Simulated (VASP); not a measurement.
Set up this calculation in VASP 6.6.1, as the native input.

| Item | Value |
| --- | --- |
| Task | relaxation of cell and atoms |
| Functional | PBEsol |
| Potentials or basis | VASP PAW PBE potentials, release 64 (Pt) |
| Cutoff | 500 eV |
| k mesh | 18 × 18 × 18 |
| Occupations | gaussian, width 0.1 eV |
| Spin | no spin polarisation |
| Dipole correction | no |
| Further INCAR settings | ALGO = Normal; EDIFF = 1e-07; IBRION = 2; EDIFFG = -0.002; NSW = 100; ISIF = 3 |

The structure of Pt lies in POSCAR:

```
Pt
1.0
    0.0000000000      1.9600000000      1.9600000000
    1.9600000000      0.0000000000      1.9600000000
    1.9600000000      1.9600000000      0.0000000000
Pt
1
Direct
    0.0000000000      0.0000000000      0.0000000000
```

The input as run:

INCAR

```
  PREC = Accurate
  ENCUT = 500
  EDIFF = 1E-7
  ISMEAR = 0
  SIGMA = 0.1
  LREAL = F
  LASPH = T
  NELM = 120
  ALGO = Normal
  ISIF = 3
  LWAVE = F
  LCHARG = F
  GGA = PS
  IBRION = 2
  NSW = 100
  EDIFFG = -0.002
  GGA_COMPAT = F
  NELMIN = 4
```

KPOINTS

```
regular mesh
0
Gamma
  18 18 18
```

Potentials or basis: VASP PAW PBE potentials, release 64 (Pt).

Command:

```bash
$ cat potpaw_PBE.64/Pt/POTCAR > POTCAR
$ mpirun -np 1 vasp_std > vasp.out
```

It gave:

```yaml
Relaxed_volume: 15.01 Å³/atom
Relaxed_cell: a = 2.769 Å, b = 2.769 Å, c = 2.769 Å, α = 60.00°, β = 60.00°, γ = 60.00°
Space_group_after_relaxing_to_0.1_Å: Fm-3m (No. 225)
Energy_gained_by_relaxing: 0.1 meV/atom
Ionic_steps: 3
Pressure_after_relaxing: 0.0 GPa
Band_gap_on_the_k_mesh: zero (bands 5 and 6 overlap by 2.25 eV)
```

Caveat: the PAW data sets were made with another functional, which shifts forces and pressure a little; spin-orbit coupling is left out, which moves the levels of the heavy elements.

Run time: 32 s on 1 thread of Intel Xeon 8481C, with other jobs on the host, peak memory 0.15 GiB.
